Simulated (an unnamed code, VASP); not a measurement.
# P: VASP beside the unnamed code

```xyz
8
Lattice="4.7062 -4.1831 0.0040 4.7062 4.1831 0.0040 -0.0186 0.0000 5.5571" Properties=species:S:1:pos:R:3 pbc="T T T"
P     7.9447    0.0000    1.3947
P     1.4491    0.0000    4.1703
P     6.7165    0.0000    3.1874
P     2.6773    0.0000    2.3777
P     6.0923    1.0679    1.3986
P     3.3015    1.0679    4.1664
P     3.3015   -1.0679    4.1664
P     6.0923   -1.0679    1.3986
```

Change from the starting cell: strain -0.025 along x and y, +0.000 along z, atoms carried along.

Alike in both runs: task single point; functional r2SCAN; k mesh 4 × 4 × 4; occupations gaussian, width 0.05 eV; no spin polarisation.

|  | VASP | unnamed code |
| --- | --- | --- |
| version | VASP 6.6.1 | unnamed code |
| potentials or method | VASP PAW PBE potentials, release 64 (P) | scalar-relativistic, plane waves, PAW |
| plane-wave cutoff (eV) | 520 | 500 |
| valence electrons in the cell | 40 | 40 |

|  | VASP | unnamed code | unnamed code less VASP |
| --- | --- | --- | --- |
| gap on the k mesh at the Fermi level (eV) | 3.34 | 3.35 | +0.005 |
| least direct gap on the mesh (eV) | 3.73 | 3.73 | 0.000 |
| pressure (GPa) | 2.2 | 3.0 | +0.76 |
| traceless stress, the component that is largest in VASP (GPa) | -1.86 | -1.90 | -0.044 |
| rms of the force components (eV/Å) | 0.525 | 0.674 | +0.1486 |

VASP's potentials were made for PBE, not for r2SCAN. Atom by atom the forces differ by 0.164 eV/Å (rms over components).

Time and hardware:

|  | VASP | unnamed code |
| --- | --- | --- |
| wall time | not given | 9 s |
| run on | 1 core | 2 threads |
| processor | AMD EPYC 9R45 (Zen 5) | AMD EPYC 7R32 (Zen 2) |
| launch command | `mpirun -np 1 vasp_std > vasp.out` | `dft run input.yaml --threads 2 --pin off --max-ram 5120MiB --backend cpu --events-out ev --progress --plain --runs-dir out` |

Each run was timed once on a host shared with other jobs, which can slow it. A time includes anything else that the run computed. The unnamed code was a development build.
